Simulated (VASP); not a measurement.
# InAs in VASP: notebook, part 2 of 2

VASP 6.6.1.

## (3) Single point, PBE+D3(BJ) (layers slid over each other)

INCAR

```
SYSTEM = InAs
PREC = Accurate
ENCUT = 400
EDIFF = 1E-6
ISMEAR = 0
SIGMA = 0.05
LREAL = .False.
LASPH = .True.
NELM = 120
ALGO = Normal
ISIF = 2
LWAVE = .False.
LCHARG = .True.
LDIPOL = .True.
IDIPOL = 3
DIPOL = 0.5 0.5 0.382
GGA = PE
IVDW = 12
LELF = .True.
LVHAR = .True.
LVACPOTAV = .True.
NBANDS = 26
GGA_COMPAT = .False.
NELMDL = -8
```

KPOINTS

```
regular mesh
0
Gamma
  6 6 1
  0 0 0
```

POSCAR

```
InAs
1.0
    4.3353547912      0.0000000000      0.0000000000
   -2.1676773956      3.7545273836      0.0000000000
    0.0000000000      0.0000000000     18.8390652132
In As
2 2
Direct
    0.3333333333      0.6666666667      0.2744049425
    1.3333333333      0.6666666667      0.5249233495
    0.6666666667      0.3333333333      0.2388653550
    1.0000000000      1.0000000000      0.4893837620
```

Potentials or basis: VASP PAW PBE potentials, release 64 (In_d, As).

Run with:

```sh
> cat potpaw_PBE.64/In_d/POTCAR potpaw_PBE.64/As/POTCAR > POTCAR
> mpirun -np 1 vasp_std > vasp.out
```

OUTCAR:

```text
SYSTEM = InAs
   PREC = Accurate
   ENCUT = 400
   EDIFF = 1E-6
   ISMEAR = 0
   LREAL = .False.
   LASPH = .True.
   NELM = 120
   ISIF = 2
   GGA = PE
   IVDW = 12
   NELMDL = -8
 IVDW          = 12

 ion  position               nearest neighbor table
   1  0.333  0.667  0.274-   3 2.59   3 2.59   3 2.59
   2  0.333  0.667  0.525-   4 2.59   4 2.59   4 2.59
   3  0.667  0.333  0.239-   1 2.59   1 2.59   1 2.59
   4  0.000  0.000  0.489-   2 2.59   2 2.59   2 2.59

  LATTYP: Found a hexagonal cell.
 ALAT       =     4.3353547912
 C/A-ratio  =     4.3454494777

  Lattice vectors:

 A1 = (   4.3353547912,   0.0000000000,   0.0000000000)
 A2 = (  -2.1676773956,   3.7545273836,   0.0000000000)
 A3 = (   0.0000000000,   0.0000000000,  18.8390652132)

Analysis of symmetry for initial positions (statically):
=====================================================================
 Subroutine PRICEL returns:
 Original cell was already a primitive cell.

 Routine SETGRP: Setting up the symmetry group for a
 hexagonal supercell.

 Subroutine GETGRP returns: Found  6 space group operations
 (whereof  6 operations were pure point group operations)
 out of a pool of 24 trial point group operations.

The static configuration has the point symmetry C_3v.

Analysis of symmetry for dynamics (positions and initial velocities):
=====================================================================
 Subroutine PRICEL returns:
 Original cell was already a primitive cell.

 Routine SETGRP: Setting up the symmetry group for a
 hexagonal supercell.

 Subroutine GETGRP returns: Found  6 space group operations
 (whereof  6 operations were pure point group operations)
 out of a pool of 24 trial point group operations.

The dynamic configuration has the point symmetry C_3v.

 Subroutine INISYM returns: Found  6 space group operations
 (whereof  6 operations are pure point group operations),
 and found     1 'primitive' translations

[... 101 lines left out ...]
  volume/ion in A,a.u.               =      76.66       517.34
  Fermi-wavevector in a.u.,A,eV,Ry     =   0.801609  1.514821  8.742790  0.642577
  Thomas-Fermi vector in A             =   1.909129
   LORBIT       =      0    0 simple, 1 ext, 2 COOP (PROOUT), +10 PAW based schemes
   GGA     = PE    functional components
   LHFCALC =     F    Hartree Fock is set to
   AEXX    =    0.0000 exact exchange contribution
   IVDW    =    12    specifies the selected vdW correction
   LEPSILON=     F    determine dielectric tensor
   LRPA    =     F    only Hartree local field effects (RPA)
 non-spin polarized calculation
 Gauss-broadening in eV      SIGMA  =   0.05
  energy-cutoff  :      400.00
  volume of cell :      306.65
 maximum number of plane-waves:      5613
   NGX = 15   NGY = 15   NGZ = 61

 number of electron      35.9999997 magnetization

 dipolmoment           0.000000      0.000000     -0.153414 electrons x Angstroem

 Free energy of the ion-electron system (eV)
  ---------------------------------------------------
  ext. energy  EPLUGINS =         0.00000000
  ---------------------------------------------------
  free energy    TOTEN  =       -13.83605239 eV

  energy without entropy =      -13.83539360  energy(sigma->0) =      -13.83572299

 E-fermi :  -1.3084     XC(G=0):  -4.2073

 val. band max:       -1.3701138189   @ k =   0.0000   0.0000   0.0000
 cond. band min:      -1.2595398716   @ k =   0.0000   0.0000   0.0000
 fundamental gap:      0.1105739473
 Fermi energy:        -1.3084232790

 k-point     1 :       0.0000    0.0000    0.0000
  band No.  band energies     occupation
      1     -16.2150      2.00000
      2     -16.1008      2.00000
      3     -16.1008      2.00000
      4     -16.0150      2.00000
      5     -16.0150      2.00000
      6     -15.4561      2.00000
[... 192 lines left out ...]
     25       4.4678      0.00000
     26       4.6850      0.00000

------------------------ aborting loop because EDIFF is reached ----------------------------------------

 Edisp (eV)   -0.69822

 E8    (eV) :    -0.3313

  FORCE on cell =-STRESS in cart. coord.  units (eV):
  Direction    XX          YY          ZZ          XY          YZ          ZX
  --------------------------------------------------------------------------------------
  -------------------------------------------------------------------------------------
  Total      -0.06995    -0.06995    -0.61382     0.00000    -0.00000     0.00000
  in kB      -0.36546    -0.36546    -3.20712     0.00000    -0.00000     0.00000
  external pressure =       -1.31 kB  Pullay stress =        0.00 kB

 VOLUME and BASIS-vectors are now :
 -----------------------------------------------------------------------------
  energy-cutoff  :      400.00
  volume of cell :      306.65
      direct lattice vectors                 reciprocal lattice vectors
     4.335354791  0.000000000  0.000000000     0.230661629  0.133172554  0.000000000
    -2.167677396  3.754527384  0.000000000     0.000000000  0.266345108  0.000000000
     0.000000000  0.000000000 18.839065213     0.000000000  0.000000000  0.053081190

 POSITION                                       TOTAL-FORCE (eV/Angst)
 -----------------------------------------------------------------------------------
     -0.00000      2.50302      5.16953        -0.000000     -0.000000      0.128324
     -0.00000      2.50302      9.88907         0.000000     -0.000000     -0.019025
      2.16768      1.25151      4.50000        -0.000000      0.000000      0.007747
      0.00000      0.00000      9.21953         0.000000      0.000000     -0.117045
 -----------------------------------------------------------------------------------
    total drift:                               -0.000002      0.000002     -0.002104

  FREE ENERGIE OF THE ION-ELECTRON SYSTEM (eV)
  ---------------------------------------------------
  free  energy   TOTEN  =       -14.5342747331 eV

  energy  without entropy=      -14.5336159406  energy(sigma->0) =      -14.53394534

 vacuum level on the upper side and lower side of the slab         2.390         4.095
```

OSZICAR:

```text
N       E                     dE             d eps       ncg     rms          rms(c)
DAV:   1     0.254244209848E+03    0.25424E+03   -0.12968E+04   380   0.941E+02
DAV:   2     0.113568900623E+02   -0.24289E+03   -0.23746E+03   396   0.269E+02
DAV:   3    -0.137446779923E+02   -0.25102E+02   -0.24957E+02   464   0.114E+02
[... 18 lines left out ...]
DAV:  22    -0.138360372915E+02   -0.29245E-04   -0.14561E-06   328   0.560E-03    0.656E-04
DAV:  23    -0.138360483028E+02   -0.11011E-04   -0.69033E-07   320   0.256E-03    0.109E-03
DAV:  24    -0.138360509757E+02   -0.26729E-05   -0.14365E-07   280   0.206E-03    0.287E-04
DAV:  25    -0.138360521234E+02   -0.11477E-05   -0.73268E-08   284   0.900E-04    0.278E-04
DAV:  26    -0.138360523905E+02   -0.26715E-06   -0.17052E-08   332   0.567E-04
   1 F= -.14534275E+02 E0= -.14533945E+02  d E =-.658793E-03
```

stdout:

```text
POSCAR found type information on POSCAR InAs
 POSCAR found :  2 types and       4 ions
 scaLAPACK will be used
 LDA part: xc-table for (Slater+PW92), standard interpolation
 POSCAR, INCAR and KPOINTS ok, starting setup
 FFT: planning ... GRIDC
 FFT: planning ... GRID_SOFT
 FFT: planning ... GRID
 WAVECAR not read
 entering main loop
 -----------------------------------------------------------------------------
|                                                                             |
|           W    W    AA    RRRRR   N    N  II  N    N   GGGG   !!!           |
|           W    W   A  A   R    R  NN   N  II  NN   N  G    G  !!!           |
|           W    W  A    A  R    R  N N  N  II  N N  N  G       !!!           |
|           W WW W  AAAAAA  RRRRR   N  N N  II  N  N N  G  GGG   !            |
|           WW  WW  A    A  R   R   N   NN  II  N   NN  G    G                |
|           W    W  A    A  R    R  N    N  II  N    N   GGGG   !!!           |
|                                                                             |
|     Did not find any points to average over, which means that no vacuum     |
|     field-free region was found. Please increase the size of  your cell     |
|     in the dimension of the dipole correction to obtain accurate            |
|     workfunction values.                                                    |
|                                                                             |
 -----------------------------------------------------------------------------
```

Run time: 70 s. Hardware: 1 thread of Intel Xeon (Emerald Rapids), shared host; peak memory 0.31 GiB.

Results:

| Item | Value |
| --- | --- |
| Free energy | -14.5343 eV |
| Largest force | 0.128 eV/Å |
| Band gap on the k mesh | 0.11 eV |
| Dispersion energy per atom | -0.175 eV |

Forces in eV/Å, atoms in the order of the input:
```
In   0.000  0.000  0.128
In   0.000  0.000 -0.019
As   0.000  0.000  0.008
As   0.000  0.000 -0.117
```

Levels at points of the mesh, in eV from the valence-band top:
```csv
k point,band 16,band 17,band 18,band 19,band 20,band 21
"(0.00, 0.00, 0.00)",-0.77,0.00,0.00,0.11,0.86,2.42
"(0.50, 0.00, 0.00)",-1.27,-1.23,-0.50,0.94,1.52,2.14
```

Caveat: the cell differs from its parent crystal (layers slid over each other); semilocal functionals underestimate gaps, and a narrow one can read as zero; spin-orbit coupling is left out, which moves the levels of the heavy elements.

## (4) Single point, PBE+D3(BJ) (layers slid over each other)

INCAR

```
SYSTEM = InAs
ALGO = Normal
DIPOL = 0.5 0.5 0.382
EDIFF = 1E-6
ENCUT = 400
GGA = PE
GGA_COMPAT = .False.
IDIPOL = 3
ISIF = 2
ISMEAR = 0
IVDW = 12
LASPH = .True.
LCHARG = .True.
LDIPOL = .True.
LELF = .True.
LREAL = .False.
LVACPOTAV = .True.
LVHAR = .True.
LWAVE = .False.
NBANDS = 26
NELM = 120
NELMDL = -8
PREC = Accurate
SIGMA = 0.05
```

KPOINTS

```
k-points
0
Gamma
  6 6 1
  0 0 0
```

POSCAR

```
InAs
1.0
    4.3353547912      0.0000000000      0.0000000000
   -2.1676773956      3.7545273836      0.0000000000
    0.0000000000      0.0000000000     18.8390652132
In As
2 2
Direct
    0.3333333333      0.6666666667      0.2744049425
    1.0000000000      1.0000000000      0.5249233495
    0.6666666667      0.3333333333      0.2388653550
    0.6666666667      1.3333333333      0.4893837620
```

Potentials or basis: VASP PAW PBE potentials, release 64 (In_d, As).

Run with:

```sh
> cat potpaw_PBE.64/In_d/POTCAR potpaw_PBE.64/As/POTCAR > POTCAR
> mpirun -np 1 vasp_std > vasp.out
```

OUTCAR:

```text
SYSTEM = InAs
   EDIFF = 1E-6
   ENCUT = 400
   GGA = PE
   ISIF = 2
   ISMEAR = 0
   IVDW = 12
   LASPH = .True.
   LREAL = .False.
   NELM = 120
   NELMDL = -8
   PREC = Accurate
 IVDW          = 12

 ion  position               nearest neighbor table
   1  0.333  0.667  0.274-   3 2.59   3 2.59   3 2.59
   2  0.000  0.000  0.525-   4 2.59   4 2.59   4 2.59
   3  0.667  0.333  0.239-   1 2.59   1 2.59   1 2.59
   4  0.667  0.333  0.489-   2 2.59   2 2.59   2 2.59

  LATTYP: Found a hexagonal cell.
 ALAT       =     4.3353547912
 C/A-ratio  =     4.3454494777

  Lattice vectors:

 A1 = (   4.3353547912,   0.0000000000,   0.0000000000)
 A2 = (  -2.1676773956,   3.7545273836,   0.0000000000)
 A3 = (   0.0000000000,   0.0000000000,  18.8390652132)

Analysis of symmetry for initial positions (statically):
=====================================================================
 Subroutine PRICEL returns:
 Original cell was already a primitive cell.

 Routine SETGRP: Setting up the symmetry group for a
 hexagonal supercell.

 Subroutine GETGRP returns: Found  6 space group operations
 (whereof  6 operations were pure point group operations)
 out of a pool of 24 trial point group operations.

The static configuration has the point symmetry C_3v.

Analysis of symmetry for dynamics (positions and initial velocities):
=====================================================================
 Subroutine PRICEL returns:
 Original cell was already a primitive cell.

 Routine SETGRP: Setting up the symmetry group for a
 hexagonal supercell.

 Subroutine GETGRP returns: Found  6 space group operations
 (whereof  6 operations were pure point group operations)
 out of a pool of 24 trial point group operations.

The dynamic configuration has the point symmetry C_3v.

 Subroutine INISYM returns: Found  6 space group operations
 (whereof  6 operations are pure point group operations),
 and found     1 'primitive' translations

[... 101 lines left out ...]
  volume/ion in A,a.u.               =      76.66       517.34
  Fermi-wavevector in a.u.,A,eV,Ry     =   0.801609  1.514821  8.742790  0.642577
  Thomas-Fermi vector in A             =   1.909129
   LORBIT       =      0    0 simple, 1 ext, 2 COOP (PROOUT), +10 PAW based schemes
   GGA     = PE    functional components
   LHFCALC =     F    Hartree Fock is set to
   AEXX    =    0.0000 exact exchange contribution
   IVDW    =    12    specifies the selected vdW correction
   LEPSILON=     F    determine dielectric tensor
   LRPA    =     F    only Hartree local field effects (RPA)
 non-spin polarized calculation
 Gauss-broadening in eV      SIGMA  =   0.05
  energy-cutoff  :      400.00
  volume of cell :      306.65
 maximum number of plane-waves:      5613
   NGX = 15   NGY = 15   NGZ = 61

 number of electron      36.0000005 magnetization

 dipolmoment           0.000000      0.000000     -0.145043 electrons x Angstroem

 Free energy of the ion-electron system (eV)
  ---------------------------------------------------
  ext. energy  EPLUGINS =         0.00000000
  ---------------------------------------------------
  free energy    TOTEN  =       -13.81560931 eV

  energy without entropy =      -13.81520867  energy(sigma->0) =      -13.81540899

 E-fermi :  -1.2933     XC(G=0):  -4.2035

 val. band max:       -1.3647793323   @ k =   0.3333   0.3333   0.0000
 cond. band min:      -1.2333241582   @ k =   0.0000   0.0000   0.0000
 fundamental gap:      0.1314551741
 Fermi energy:        -1.2932898535

 k-point     1 :       0.0000    0.0000    0.0000
  band No.  band energies     occupation
      1     -16.1791      2.00000
      2     -16.0661      2.00000
      3     -16.0661      2.00000
      4     -15.9809      2.00000
      5     -15.9809      2.00000
      6     -15.4944      2.00000
[... 192 lines left out ...]
     25       4.3360      0.00000
     26       5.2469      0.00000

------------------------ aborting loop because EDIFF is reached ----------------------------------------

 Edisp (eV)   -0.69975

 E8    (eV) :    -0.3325

  FORCE on cell =-STRESS in cart. coord.  units (eV):
  Direction    XX          YY          ZZ          XY          YZ          ZX
  --------------------------------------------------------------------------------------
  -------------------------------------------------------------------------------------
  Total      -0.06752    -0.06752    -0.39977    -0.00000     0.00000     0.00000
  in kB      -0.35279    -0.35279    -2.08874    -0.00000     0.00000     0.00000
  external pressure =       -0.93 kB  Pullay stress =        0.00 kB

 VOLUME and BASIS-vectors are now :
 -----------------------------------------------------------------------------
  energy-cutoff  :      400.00
  volume of cell :      306.65
      direct lattice vectors                 reciprocal lattice vectors
     4.335354791  0.000000000  0.000000000     0.230661629  0.133172554  0.000000000
    -2.167677396  3.754527384  0.000000000     0.000000000  0.266345108  0.000000000
     0.000000000  0.000000000 18.839065213     0.000000000  0.000000000  0.053081190

 POSITION                                       TOTAL-FORCE (eV/Angst)
 -----------------------------------------------------------------------------------
     -0.00000      2.50302      5.16953        -0.000000     -0.000000      0.102352
      0.00000      0.00000      9.88907        -0.000000     -0.000000      0.024563
      2.16768      1.25151      4.50000         0.000000     -0.000000     -0.009831
      2.16768      1.25151      9.21953         0.000000      0.000000     -0.117084
 -----------------------------------------------------------------------------------
    total drift:                               -0.000001      0.000001     -0.001532

  FREE ENERGIE OF THE ION-ELECTRON SYSTEM (eV)
  ---------------------------------------------------
  free  energy   TOTEN  =       -14.5153609005 eV

  energy  without entropy=      -14.5149602629  energy(sigma->0) =      -14.51516058

 vacuum level on the upper side and lower side of the slab         2.455         4.067
```

OSZICAR:

```text
N       E                     dE             d eps       ncg     rms          rms(c)
DAV:   1     0.251926252703E+03    0.25193E+03   -0.12981E+04   380   0.941E+02
DAV:   2     0.107715598827E+02   -0.24115E+03   -0.23639E+03   406   0.270E+02
DAV:   3    -0.137665361666E+02   -0.24538E+02   -0.24406E+02   470   0.113E+02
[... 17 lines left out ...]
DAV:  21    -0.138155813213E+02   -0.65242E-04   -0.24775E-06   346   0.594E-03    0.104E-03
DAV:  22    -0.138155993027E+02   -0.17981E-04   -0.72563E-07   348   0.380E-03    0.111E-03
DAV:  23    -0.138156061574E+02   -0.68547E-05   -0.27408E-07   296   0.196E-03    0.571E-04
DAV:  24    -0.138156088666E+02   -0.27092E-05   -0.21660E-07   266   0.169E-03    0.342E-04
DAV:  25    -0.138156093077E+02   -0.44107E-06   -0.45920E-08   332   0.108E-03
   1 F= -.14515361E+02 E0= -.14515161E+02  d E =-.400638E-03
```

Wall time 80 s (1 thread of Intel Xeon 8481C, shared host); peak memory 0.31 GiB.

Results:

```yaml
Free_energy: -14.5154 eV
Largest_force: 0.117 eV/Å
Band_gap_on_the_k_mesh: 0.13 eV (least direct gap 0.17 eV)
Dispersion_energy_per_atom: -0.175 eV
```

Forces on the atoms (eV/Å):
```
In   0.000  0.000  0.102
In   0.000  0.000  0.025
As   0.000  0.000 -0.010
As   0.000  0.000 -0.117
```

Caveat: the cell differs from its parent crystal (layers slid over each other); semilocal functionals underestimate gaps, and a narrow one can read as zero; spin-orbit coupling is left out, which moves the levels of the heavy elements.

## (5) The runs side by side

```tsv
cell	gap on the mesh (eV)	largest force (eV/Å)
as given, atomic positions A	0.04	0.23
as given, atomic positions B	0.11	0.13
as given, atomic positions C	0.13	0.12
```

Alike in all rows: task single point; level PBE+D3(BJ); potentials or basis VASP PAW PBE potentials, release 64 (In_d, As); no spin polarisation; k mesh 6 × 6 × 1; cutoff (eV) 400; smearing gaussian 0.05 eV.

Caveats: semilocal functionals underestimate gaps, and a narrow one can read as zero; spin-orbit coupling is left out, which moves the levels of the heavy elements.

Total energies depend on the potentials used, so only differences within one code and one set of settings carry meaning.
